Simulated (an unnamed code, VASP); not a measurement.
One calculation of Ga2Ge, two programs

Contents of INCAR:

```
SYSTEM = Ga2Ge
PREC = Accurate
ENCUT = 600
EDIFF = 1E-7
ISMEAR = 0
SIGMA = 0.1
LREAL = .False.
LASPH = .True.
NELM = 80
ALGO = Fast
ISIF = 3
LWAVE = .False.
LCHARG = .False.
GGA = PE
IBRION = 2
NSW = 100
EDIFFG = -0.01
```

Contents of KPOINTS:

```
Automatic mesh
0
Gamma
  8 8 8
  0 0 0
```

Contents of POSCAR:

```
Ga2Ge
1.0
    0.0000000000      3.9066191810      3.9066191810
    3.9066191810      0.0000000000      3.9066191810
    3.9066191810      3.9066191810      0.0000000000
Ga Ge
4 2
Direct
    0.6250000000      0.6250000000      0.6250000000
    0.1250000000      0.6250000000      0.6250000000
    0.6250000000      0.6250000000      0.1250000000
    0.6250000000      0.1250000000      0.6250000000
    0.2500000000      0.2500000000      0.2500000000
    0.0000000000      0.0000000000      0.0000000000
```

Input for the unnamed code:

```yaml
crystal:
  lattice:
    - [0.0, 3.906619181, 3.906619181]
    - [3.906619181, 0.0, 3.906619181]
    - [3.906619181, 3.906619181, 0.0]
  atoms:
    - { symbol: Ga, position: [0.625, 0.625, 0.625] }
    - { symbol: Ga, position: [0.125, 0.625, 0.625] }
    - { symbol: Ga, position: [0.625, 0.625, 0.125] }
    - { symbol: Ga, position: [0.625, 0.125, 0.625] }
    - { symbol: Ge, position: [0.25, 0.25, 0.25] }
    - { symbol: Ge, position: [0.0, 0.0, 0.0] }
basis:
  ecutwfc: 420
kpoints:
  mp_grid: { grid: [8, 8, 8] }
hamiltonian:
  xc: pbe
scf:
  occupations: { method: gaussian, width: 0.1 }
output:
  forces: true
  stress: true
  eigenvalues: true
  write_density: true
  write_potential: true
  elf: true
  volumetric_format: npy
relax:
  adjacent_minimum: "off"
  f_tol: 0.01
  max_steps: 80
  cell: { stress_tol: 0.05 }
```

Change from the starting cell: species swapped into the LaMg2 type (Fd-3m, No. 227).

Alike in both runs: task relaxation of cell and atoms; functional PBE; k mesh 8 × 8 × 8; occupations gaussian, width 0.1 eV; no spin polarisation.

|  | VASP | unnamed code |
| --- | --- | --- |
| version | VASP 6.6.1 | unnamed code |
| potentials or method | VASP PAW PBE potentials, release 64 (Ga_d, Ge_d) | scalar-relativistic, plane waves, PAW |
| plane-wave cutoff (eV) | 600 | 420 |
| valence electrons in the cell | 80 | 80 |

The unnamed code gave:

| Item | Value |
| --- | --- |
| gap on the k mesh at the Fermi level, each at its own relaxed structure (eV) | none |
| relaxed volume (Å³/atom) | 19.75 |
| relaxed length of the cell vector where the two differ most in proportion (Å) | 5.513 |

What did VASP give for the same quantities?

gap on the k mesh at the Fermi level, each at its own relaxed structure (eV): none; relaxed volume (Å³/atom): 19.78; relaxed length of the cell vector where the two differ most in proportion (Å): 5.516.

A gap of «none» marks a metal or a gap that the smearing closes.

How long it took:

|  | unnamed code | VASP |
| --- | --- | --- |
| wall time | 59 s | not given |
| run on | 1 thread | 1 core |
| processor | Arm Neoverse N1 | virtual AMD Turin |
| launch command | `dft run input.yaml --threads 1 --pin off --max-ram 2048MiB --backend cpu --events-out ev --progress --plain --runs-dir out` | `mpirun -np 1 vasp_std > vasp.out` |

Each run was timed once on a shared host, so it is rough. The unnamed code's time covers its whole relaxation, of 3 steps. The unnamed code was a development build. These times show the scale of the cost.
